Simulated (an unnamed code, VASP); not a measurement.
# Two plane-wave programs on Hf4C

INCAR

```
SYSTEM = Hf4C
  PREC = Accurate
  ENCUT = 600
  EDIFF = 1E-6
  ISMEAR = 0
  SIGMA = 0.2
  LREAL = .False.
  LASPH = .True.
  NELM = 80
  ALGO = Normal
  ISIF = 3
  LWAVE = .False.
  LCHARG = .False.
  GGA = PE
  IBRION = 2
  NSW = 36
  EDIFFG = -0.08
```

KPOINTS

```
regular mesh
0
Gamma
  5 5 5
  0 0 0
```

The input POSCAR:

```
Hf4C
1.0
   -2.1836915600      2.1836915600      4.1599962800
    2.1836915600     -2.1836915600      4.1599962800
    2.1836915600      2.1836915600     -4.1599962800
Hf C
4 1
Direct
    0.7556089200      0.7556089200      0.0000000000
    0.5000000000      0.0000000000      0.5000000000
    0.0000000000      0.5000000000      0.5000000000
    0.2443910800      0.2443910800      0.0000000000
    0.0000000000      0.0000000000      0.0000000000
```

Input for the unnamed code:

```yaml
crystal:
  lattice:
    - [-2.18369156, 2.18369156, 4.15999628]
    - [2.18369156, -2.18369156, 4.15999628]
    - [2.18369156, 2.18369156, -4.15999628]
  atoms:
    - { symbol: Hf, position: [0.75560892, 0.75560892, 0.0] }
    - { symbol: Hf, position: [0.5, 0.0, 0.5] }
    - { symbol: Hf, position: [0.0, 0.5, 0.5] }
    - { symbol: Hf, position: [0.24439108, 0.24439108, 0.0] }
    - { symbol: C, position: [0.0, 0.0, 0.0] }
basis:
  ecutwfc: 420
kpoints:
  mp_grid: { grid: [5, 5, 5] }
hamiltonian:
  xc: pbe
scf:
  occupations: { method: gaussian, width: 0.2 }
  lower_state_search: "off"
output:
  forces: true
  stress: true
  eigenvalues: true
relax:
  adjacent_minimum: "off"
  f_tol: 0.08
  max_steps: 16
  cell: { stress_tol: 0.8 }
```

Change from the starting cell: species swapped into the SnF4 type (I4/mmm, No. 139).

Alike in both runs: task relaxation of cell and atoms; functional PBE; k mesh 5 × 5 × 5; occupations gaussian, width 0.2 eV; no spin polarisation.

|  | VASP | unnamed code |
| --- | --- | --- |
| version | VASP 6.6.1 | unnamed code |
| potentials or method | VASP PAW PBE potentials, release 64 (Hf_pv, C), cutoff 600 eV | scalar-relativistic, plane waves, PAW |
| valence electrons in the cell | 44 | 108 |

The unnamed code gave:

| Quantity | Value |
| --- | --- |
| gap on the k mesh at the Fermi level, each at its own relaxed structure (eV) | none |
| relaxed volume (Å³/atom) | 19.29 |
| relaxed cell length with the largest relative difference (Å) | 5.650 |

Problem. Which values does VASP return?

Solution. gap on the k mesh at the Fermi level, each at its own relaxed structure (eV): none; relaxed volume (Å³/atom): 19.19; relaxed cell length with the largest relative difference (Å): 5.642.

A gap of «none» marks a metal or a gap that the smearing closes. VASP's potentials hold 44 valence electrons a cell and the unnamed code's 108, so a difference there can come from the potentials and not from the codes.

The k mesh is coarse, so the values compare programs but aren't converged. Neither program's run includes spin-orbit coupling. Noted on VASP's run: the volume moved by over 15 %.

Run times:

- unnamed code: 44 s of wall time on 1 thread of an Intel Xeon Platinum 8488C (Sapphire Rapids), started by `dft run input.yaml --threads 1 --pin off --max-ram 2560MiB --backend cpu --events-out ev --progress --plain --runs-dir out`.

Each run was timed once on a host shared with other jobs, which can slow it. The unnamed code's time covers its whole relaxation, of 8 steps. The unnamed code was a development build. These times show the scale of the cost.
